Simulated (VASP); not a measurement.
# Pb (Fm-3m) in VASP: notebook

Runs on Pb. Level: r2SCAN. Tasks: single point.

Everything below comes from runs of VASP 6.6.1. Logs are shortened: lines on timing, memory, paths and dates and some standing lists are left out, and cuts for length are marked.

### 1 The cell of the first run

The structure is cubic, space group Fm-3m (No. 225). The conventional cell has a = 5.030 Å, b = 5.030 Å, c = 5.030 Å, α = 90.00°, β = 90.00°, γ = 90.00°. Within 4.7 Å of Pb (site symmetry m-3m) lie 12 Pb at 3.56 Å.

### 2 Single point, r2SCAN (31.81 Å³/atom)

Input file POSCAR:

```
Pb
1.0
    0.0000000000      2.5148596885      2.5148596885
    2.5148596885      0.0000000000      2.5148596885
    2.5148596885      2.5148596885      0.0000000000
Pb
1
Direct
    0.0000000000      0.0000000000      0.0000000000
```

Input file INCAR.step1:

```
SYSTEM = Pb
PREC = Accurate ; ENCUT = 550
ISMEAR = 0 ; SIGMA = 0.05
LREAL = .FALSE. ; LASPH = .TRUE.
NELM = 120 ; NBANDS = 13
GGA = PE ; ALGO = Normal
EDIFF = 1E-5 ; LWAVE = .TRUE.
LCHARG = .FALSE. ; GGA_COMPAT = .FALSE.
```

Input file INCAR.step2:

```
SYSTEM = Pb
PREC = Accurate ; ENCUT = 550
EDIFF = 1E-6 ; ISMEAR = 0
SIGMA = 0.05 ; LREAL = .FALSE.
LASPH = .TRUE. ; NELM = 120
ALGO = Normal ; ISIF = 2
LWAVE = .FALSE. ; LCHARG = .FALSE.
METAGGA = R2SCAN ; LMIXTAU = .TRUE.
NBANDS = 13 ; ISTART = 1
GGA_COMPAT = .FALSE.
```

Input file KPOINTS:

```
Automatic mesh
0
G
  14 14 14
  0 0 0
```

Potentials or basis: VASP PAW PBE potentials, release 64 (Pb_d).

Started as:

```
$ cat potpaw_PBE.64/Pb_d/POTCAR > POTCAR
$ cp INCAR.step1 INCAR
$ mpirun -np 1 vasp_std > vasp.out
$ cp INCAR.step2 INCAR
$ mpirun -np 1 vasp_std > vasp.out
```

OUTCAR:

```text
SYSTEM = Pb
   PREC = Accurate
   ENCUT = 550
   EDIFF = 1E-6
   ISMEAR = 0
   LREAL = .FALSE.
   LASPH = .TRUE.
   NELM = 120
   ISIF = 2
   METAGGA = R2SCAN
   ISTART = 1

 ion  position               nearest neighbor table
   1  0.000  0.000  0.000-

  LATTYP: Found a face centered cubic cell.
 ALAT       =     5.0297193770

  Lattice vectors:

 A1 = (   0.0000000000,   2.5148596885,   2.5148596885)
 A2 = (   2.5148596885,   0.0000000000,   2.5148596885)
 A3 = (   2.5148596885,   2.5148596885,   0.0000000000)

Analysis of symmetry for initial positions (statically):
=====================================================================
 Subroutine PRICEL returns:
 Original cell was already a primitive cell.

 Routine SETGRP: Setting up the symmetry group for a
 face centered cubic supercell.

 Subroutine GETGRP returns: Found 48 space group operations
 (whereof 48 operations were pure point group operations)
 out of a pool of 48 trial point group operations.

The static configuration has the point symmetry O_h .

Analysis of symmetry for dynamics (positions and initial velocities):
=====================================================================
 Subroutine PRICEL returns:
 Original cell was already a primitive cell.

 Routine SETGRP: Setting up the symmetry group for a
 face centered cubic supercell.

 Subroutine GETGRP returns: Found 48 space group operations
 (whereof 48 operations were pure point group operations)
 out of a pool of 48 trial point group operations.

The dynamic configuration has the point symmetry O_h .

 Subroutine INISYM returns: Found 48 space group operations
 (whereof 48 operations are pure point group operations),
 and found     1 'primitive' translations

----------------------------------------------------------------------------------------

                                     Primitive cell

  volume of cell :      31.8106

  direct lattice vectors                    reciprocal lattice vectors
     0.000000000  2.514859689  2.514859689    -0.198818249  0.198818249  0.198818249
     2.514859689  0.000000000  2.514859689     0.198818249 -0.198818249  0.198818249
     2.514859689  2.514859689  0.000000000     0.198818249  0.198818249 -0.198818249

  length of vectors
     3.556548679  3.556548679  3.556548679     0.344363309  0.344363309  0.344363309

  position of ions in fractional coordinates (direct lattice)
     0.000000000  0.000000000  0.000000000

  ion indices of the primitive-cell ions
   primitive index   ion index
                 1           1

----------------------------------------------------------------------------------------

 KPOINTS: Automatic mesh

Automatic generation of k-mesh.
 Grid dimensions read from file:
 generate k-points for:   14   14   14

 Generating k-lattice:

  Cartesian coordinates                     Fractional coordinates (reciprocal lattice)
    -0.014201304  0.014201304  0.014201304     0.071428571  0.000000000  0.000000000
     0.014201304 -0.014201304  0.014201304     0.000000000  0.071428571  0.000000000
     0.014201304  0.014201304 -0.014201304     0.000000000  0.000000000  0.071428571

  Length of vectors
     0.024597379  0.024597379  0.024597379

  Shift w.r.t. Gamma in fractional coordinates (k-lattice)
     0.000000000  0.000000000  0.000000000

 Subroutine IBZKPT returns following result:
 ===========================================

 Found    104 irreducible k-points:

 Following reciprocal coordinates:
            Coordinates               Weight
  0.000000  0.000000  0.000000      1.000000
  0.071429  0.000000  0.000000      8.000000
  0.142857  0.000000  0.000000      8.000000
  0.214286  0.000000  0.000000      8.000000
  0.285714  0.000000  0.000000      8.000000
  0.357143  0.000000  0.000000      8.000000
[... 16 lines left out ...]
  0.214286  0.142857  0.000000     24.000000
  0.285714  0.142857  0.000000     24.000000
 [... further k-points ...]
   k-points           NKPTS =    104   k-points in BZ     NKDIM =    104   number of bands    NBANDS=     13
   number of dos      NEDOS =    301   number of ions     NIONS =      1
   total plane-waves  NPLWV =  21952
   dimension x,y,z NGX =    28 NGY =   28 NGZ =   28
   dimension x,y,z NGXF=    56 NGYF=   56 NGZF=   56
   ions per type =               1
   NGX,Y,Z   is equivalent  to a cutoff of  13.09, 13.09, 13.09 a.u.
   NGXF,Y,Z  is equivalent  to a cutoff of  26.18, 26.18, 26.18 a.u.
 SYSTEM =  Pb
   PREC   = accura    normal or accurate (medium, high low for compatibility)
   ISTART =      1    job   : 0-new  1-cont  2-samecut
   ICHARG =      0    charge: 1-file 2-atom 10-const
   ISPIN  =      1    spin polarized calculation?
   LNONCOLLINEAR =      F non collinear calculations
   LSORBIT =      F    spin-orbit coupling
   LASPH  =      T    aspherical Exc in radial PAW
   ENCUT  =  550.0 eV  40.42 Ry    6.36 a.u.   6.80  6.80  6.80*2*pi/ulx,y,z
   NELM   =    120;   NELMIN=  2; NELMDL=  0     # of ELM steps
   EDIFF  = 0.1E-05   stopping-criterion for ELM
   LREAL  =      F    real-space projection
   EDIFFG = 0.1E-04   stopping-criterion for IOM
   NSW    =      0    number of steps for IOM
   IBRION =     -1    ionic relax: 0-MD 1-quasi-New 2-CG
   NFREE  =      0    steps in history (QN), initial steepest desc. (CG)
   ISIF   =      2    stress and relaxation
   ISYM   =      2    0-nonsym 1-usesym 2-fastsym
   POTIM  = 0.5000    time-step for ionic-motion
   TEBEG  =    0.0;   TEEND  =   0.0 temperature during run
   PSTRESS=    0.0 pullay stress
   NELECT =      14.0000    total number of electrons
   NUPDOWN=      -1.0000    fix difference up-down
   EMIN   =  10.00;   EMAX   =-10.00  energy-range for DOS
   EFERMI =   0.00;   METHOD = LEGACY
   ISMEAR =     0;   SIGMA  =   0.05  broadening in eV -4-tet -1-fermi 0-gaus
   EFERMI_NEDOS =   21; number of points for ismear=-14 and -15
   IALGO  =     38    algorithm
   IMIX   =      4    mixing-type and parameters
     AMIX     =   0.40;   BMIX     =  1.00
     AMIX_MAG =   1.60;   BMIX_MAG =  1.00
  volume/ion in A,a.u.               =      31.81       214.67
  Fermi-wavevector in a.u.,A,eV,Ry     =   1.245261  2.353202 21.098217  1.550675
  Thomas-Fermi vector in A             =   2.379491
   LORBIT       =      0    0 simple, 1 ext, 2 COOP (PROOUT), +10 PAW based schemes
   METAGGA = R2SCAN    functional components
   LHFCALC =     F    Hartree Fock is set to
   AEXX    =    0.0000 exact exchange contribution
   IVDW    =     0    specifies the selected vdW correction
   LEPSILON=     F    determine dielectric tensor
   LRPA    =     F    only Hartree local field effects (RPA)
 non-spin polarized calculation
 Gauss-broadening in eV      SIGMA  =   0.05
  energy-cutoff  :      550.00
  volume of cell :       31.81
 maximum number of plane-waves:       950
   NGX = 13   NGY = 13   NGZ = 13

 number of electron      14.0000003 magnetization

 Free energy of the ion-electron system (eV)
  ---------------------------------------------------
  ext. energy  EPLUGINS =         0.00000000
  ---------------------------------------------------
  free energy    TOTEN  =       -56.28155491 eV

  energy without entropy =      -56.28070221  energy(sigma->0) =      -56.28112856

 E-fermi :   6.7188     XC(G=0): -10.6678

 val. band max:        6.7029156438   @ k =   0.3571   0.2143   0.0000
 cond. band min:       6.7291170697   @ k =   0.3571   0.2857   0.0000
 fundamental gap:      0.0262014259
 Fermi energy:         6.7187890300

 k-point     1 :       0.0000    0.0000    0.0000
  band No.  band energies     occupation
      1     -10.9922      2.00000
      2     -10.9922      2.00000
      3     -10.9922      2.00000
      4     -10.8644      2.00000
      5     -10.8644      2.00000
      6      -5.2707      2.00000
      7      14.0363      0.00000
      8      14.0363      0.00000
      9      14.0363      0.00000
     10      17.0812      0.00000
     11      18.3529      0.00000
     12      19.4497      0.00000
     13      19.4497      0.00000

 k-point     2 :       0.0714    0.0000    0.0000
  band No.  band energies     occupation
      1     -10.9922      2.00000
      2     -10.9854      2.00000
      3     -10.9854      2.00000
      4     -10.8648      2.00000
      5     -10.8648      2.00000
      6      -5.1726      2.00000
      7      12.8876      0.00000
      8      13.9133      0.00000
      9      13.9133      0.00000
     10      16.7761      0.00000
     11      18.8907      0.00000
     12      19.6686      0.00000
     13      19.6686      0.00000

 k-point     3 :       0.1429    0.0000    0.0000
  band No.  band energies     occupation
      1     -10.9929      2.00000
      2     -10.9697      2.00000
      3     -10.9697      2.00000
      4     -10.8621      2.00000
      5     -10.8621      2.00000
      6      -4.8784      2.00000
      7      10.7436      0.00000
      8      13.6004      0.00000
      9      13.6004      0.00000
     10      16.4086      0.00000
     11      19.8347      0.00000
     12      20.1529      0.00000
     13      20.1529      0.00000
[... 305 lines left out ...]
 k-point    23 :       0.2143    0.1429    0.0000
  band No.  band energies     occupation
      1     -11.0292      2.00000
      2     -10.9265      2.00000
      3     -10.9195      2.00000
      4     -10.8983      2.00000
      5     -10.8280      2.00000
      6      -4.3902      2.00000
      7       9.9375      0.00000
      8      11.8235      0.00000
      9      12.1122      0.00000
     10      15.6854      0.00000
     11      16.8329      0.00000
     12      21.1766      0.00000
     13      22.3113      0.00000

 k-point    24 :       0.2857    0.1429    0.0000
  band No.  band energies     occupation
      1     -11.0292      2.00000
      2     -10.9385      2.00000
      3     -10.9126      2.00000
      4     -10.8731      2.00000
      5     -10.7994      2.00000
      6      -3.8456      2.00000
      7       7.9211      0.00000
      8      11.4099      0.00000
      9      11.6286      0.00000
     10      15.5677      0.00000
     11      17.1200      0.00000
     12      20.7137      0.00000
     13      21.6469      0.00000

 [... further k-points ...]

------------------------ aborting loop because EDIFF is reached ----------------------------------------

  FORCE on cell =-STRESS in cart. coord.  units (eV):
  Direction    XX          YY          ZZ          XY          YZ          ZX
  --------------------------------------------------------------------------------------
  -------------------------------------------------------------------------------------
  Total       -0.1680015     -0.1680015     -0.1680015     -0.0000000      0.0000000      0.0000000
  in kB       -8.4615980     -8.4615980     -8.4615980     -0.0000000      0.0000000      0.0000000
  external PRESSURE =      -8.4615980 kB  Pullay stress =       0.0000000 kB

 VOLUME and BASIS-vectors are now :
 -----------------------------------------------------------------------------
  energy-cutoff  :      550.00
  volume of cell :       31.81
      direct lattice vectors                 reciprocal lattice vectors
     0.000000000  2.514859689  2.514859689    -0.198818249  0.198818249  0.198818249
     2.514859689  0.000000000  2.514859689     0.198818249 -0.198818249  0.198818249
     2.514859689  2.514859689  0.000000000     0.198818249  0.198818249 -0.198818249

 POSITION                                       TOTAL-FORCE (eV/Angst)
 -----------------------------------------------------------------------------------
      0.00000      0.00000      0.00000        -0.000000      0.000000     -0.000000
 -----------------------------------------------------------------------------------
    total drift:                               -0.000000     -0.000000     -0.000000

  FREE ENERGIE OF THE ION-ELECTRON SYSTEM (eV)
  ---------------------------------------------------
  free  energy   TOTEN  =       -56.2815549132 eV

  energy  without entropy=      -56.2807022089  energy(sigma->0) =      -56.28112856
```

It took 2.2 min on 1 thread of Intel Xeon 8481C, shared host; peak memory 0.19 GiB.

What came out:

```
Free energy            : -56.2816 eV
Pressure               : -0.8 GPa
Band gap on the k mesh : zero (bands 7 and 8 overlap by 8.83 eV)
```

Caveat: the PAW data sets were made with another functional, which shifts forces and pressure a little; spin-orbit coupling is left out, which moves the levels of the heavy elements.

### 3 Single point, r2SCAN

This run uses another cell than the first one, of 32.05 Å³/atom.

Input file POSCAR:

```
Pb
1.0
    0.0000000000      2.5212292213      2.5212292213
    2.5212292213      0.0000000000      2.5212292213
    2.5212292213      2.5212292213      0.0000000000
Pb
1
Direct
    0.0000000000      0.0000000000      0.0000000000
```

Input file INCAR.step1:

```
SYSTEM = Pb
ALGO = Normal ; EDIFF = 1E-5
ENCUT = 550 ; GGA = PE
GGA_COMPAT = .FALSE. ; ISMEAR = 0
LASPH = .TRUE. ; LCHARG = .FALSE.
LREAL = .FALSE. ; LWAVE = .TRUE.
NBANDS = 13 ; NELM = 120
PREC = Accurate ; SIGMA = 0.05
```

Input file INCAR.step2:

```
SYSTEM = Pb
ALGO = Normal ; EDIFF = 1E-6
ENCUT = 550 ; GGA_COMPAT = .FALSE.
ISIF = 2 ; ISMEAR = 0
ISTART = 1 ; LASPH = .TRUE.
LCHARG = .FALSE. ; LMIXTAU = .TRUE.
LREAL = .FALSE. ; LWAVE = .FALSE.
METAGGA = R2SCAN ; NBANDS = 13
NELM = 120 ; PREC = Accurate
SIGMA = 0.05
```

Input file KPOINTS:

```
k-points
0
G
  14 14 14
  0 0 0
```

Potentials or basis: VASP PAW PBE potentials, release 64 (Pb_d).

Started as:

```
$ cat potpaw_PBE.64/Pb_d/POTCAR > POTCAR
$ cp INCAR.step1 INCAR
$ mpirun -np 1 vasp_std > vasp.out
$ cp INCAR.step2 INCAR
$ mpirun -np 1 vasp_std > vasp.out
```

OUTCAR:

```text
SYSTEM = Pb
   EDIFF = 1E-6
   ENCUT = 550
   ISIF = 2
   ISMEAR = 0
   ISTART = 1
   LASPH = .TRUE.
   LREAL = .FALSE.
   METAGGA = R2SCAN
   NELM = 120
   PREC = Accurate

 ion  position               nearest neighbor table
   1  0.000  0.000  0.000-

  LATTYP: Found a face centered cubic cell.
 ALAT       =     5.0424584426

  Lattice vectors:

 A1 = (   0.0000000000,   2.5212292213,   2.5212292213)
 A2 = (   2.5212292213,   0.0000000000,   2.5212292213)
 A3 = (   2.5212292213,   2.5212292213,   0.0000000000)

Analysis of symmetry for initial positions (statically):
=====================================================================
 Subroutine PRICEL returns:
 Original cell was already a primitive cell.

 Routine SETGRP: Setting up the symmetry group for a
 face centered cubic supercell.

 Subroutine GETGRP returns: Found 48 space group operations
 (whereof 48 operations were pure point group operations)
 out of a pool of 48 trial point group operations.

The static configuration has the point symmetry O_h .

Analysis of symmetry for dynamics (positions and initial velocities):
[... 169 lines left out ...]
      4     -10.9436      2.00000
      5     -10.9436      2.00000
      6      -5.3014      2.00000
      7      13.8935      0.00000
      8      13.8935      0.00000
      9      13.8935      0.00000
     10      16.9936      0.00000
     11      18.1711      0.00000
     12      19.3141      0.00000
     13      19.3141      0.00000
[... 354 lines left out ...]
  band No.  band energies     occupation
      1     -11.1044      2.00000
      2     -11.0158      2.00000
      3     -10.9905      2.00000
      4     -10.9518      2.00000
      5     -10.8799      2.00000
      6      -3.8891      2.00000
      7       7.8214      0.00000
      8      11.2953      0.00000
      9      11.5055      0.00000
     10      15.4648      0.00000
     11      17.0035      0.00000
     12      20.5529      0.00000
     13      21.4705      0.00000

 [... further k-points ...]

------------------------ aborting loop because EDIFF is reached ----------------------------------------

  FORCE on cell =-STRESS in cart. coord.  units (eV):
  Direction    XX          YY          ZZ          XY          YZ          ZX
  --------------------------------------------------------------------------------------
  -------------------------------------------------------------------------------------
  Total       -0.2266900     -0.2266900     -0.2266900      0.0000000      0.0000000     -0.0000000
  in kB      -11.3312023    -11.3312023    -11.3312023      0.0000000      0.0000000     -0.0000000
  external PRESSURE =     -11.3312023 kB  Pullay stress =       0.0000000 kB

 VOLUME and BASIS-vectors are now :
 -----------------------------------------------------------------------------
  energy-cutoff  :      550.00
  volume of cell :       32.05
      direct lattice vectors                 reciprocal lattice vectors
     0.000000000  2.521229221  2.521229221    -0.198315963  0.198315963  0.198315963
     2.521229221  0.000000000  2.521229221     0.198315963 -0.198315963  0.198315963
     2.521229221  2.521229221  0.000000000     0.198315963  0.198315963 -0.198315963

 POSITION                                       TOTAL-FORCE (eV/Angst)
 -----------------------------------------------------------------------------------
      0.00000      0.00000      0.00000        -0.000000      0.000000      0.000000
 -----------------------------------------------------------------------------------
    total drift:                               -0.000000     -0.000000     -0.000000

  FREE ENERGIE OF THE ION-ELECTRON SYSTEM (eV)
  ---------------------------------------------------
  free  energy   TOTEN  =       -56.2801639564 eV

  energy  without entropy=      -56.2793759842  energy(sigma->0) =      -56.27976997
```

OSZICAR.step1:

```text
N       E                     dE             d eps       ncg     rms          rms(c)
DAV:   1     0.108908456602E+03    0.10891E+03   -0.73545E+03  2724   0.130E+03
DAV:   2     0.170745405237E+01   -0.10720E+03   -0.10364E+03  2834   0.320E+02
DAV:   3    -0.345286289385E+01   -0.51603E+01   -0.51414E+01  3343   0.743E+01
DAV:   4    -0.357205488329E+01   -0.11919E+00   -0.11916E+00  3308   0.121E+01
DAV:   5    -0.357748922469E+01   -0.54343E-02   -0.54340E-02  3739   0.242E+00    0.476E-01
DAV:   6    -0.356959672042E+01    0.78925E-02   -0.12165E-02  3495   0.186E+00    0.243E-01
DAV:   7    -0.356790421172E+01    0.16925E-02   -0.54154E-03  3559   0.117E+00    0.885E-02
DAV:   8    -0.356791032629E+01   -0.61146E-05   -0.43359E-04  3454   0.336E-01    0.110E-02
DAV:   9    -0.356790704749E+01    0.32788E-05   -0.11057E-05  2335   0.634E-02
   1 F= -.35679070E+01 E0= -.35676211E+01  d E =-.571844E-03
```

It took 2.4 min on 1 thread of Intel Xeon 8481C, shared host; peak memory 0.19 GiB.

What came out:

| Item | Value |
| --- | --- |
| Free energy | -56.2802 eV |
| Pressure | -1.1 GPa |
| Band gap on the k mesh | zero (bands 7 and 8 overlap by 8.75 eV) |

Levels at points of the mesh, in eV from the Fermi level:
```csv
k point,band 4,band 5,band 6,band 7,band 8,band 9,band 10,band 11
"(0.00, 0.00, 0.00)",-17.57,-17.57,-11.93,7.26,7.26,7.26,10.36,11.54
"(0.50, 0.00, 0.00)",-17.45,-17.45,-8.44,-4.11,5.47,5.47,9.55,9.90
"(0.50, 0.50, 0.00)",-17.42,-17.42,-7.08,-3.25,2.04,2.04,5.73,6.84
```

Caveat: the PAW data sets were made with another functional, which shifts forces and pressure a little; spin-orbit coupling is left out, which moves the levels of the heavy elements.

The gap in the log of VASP goes by the Fermi energy; the results here count the filled bands.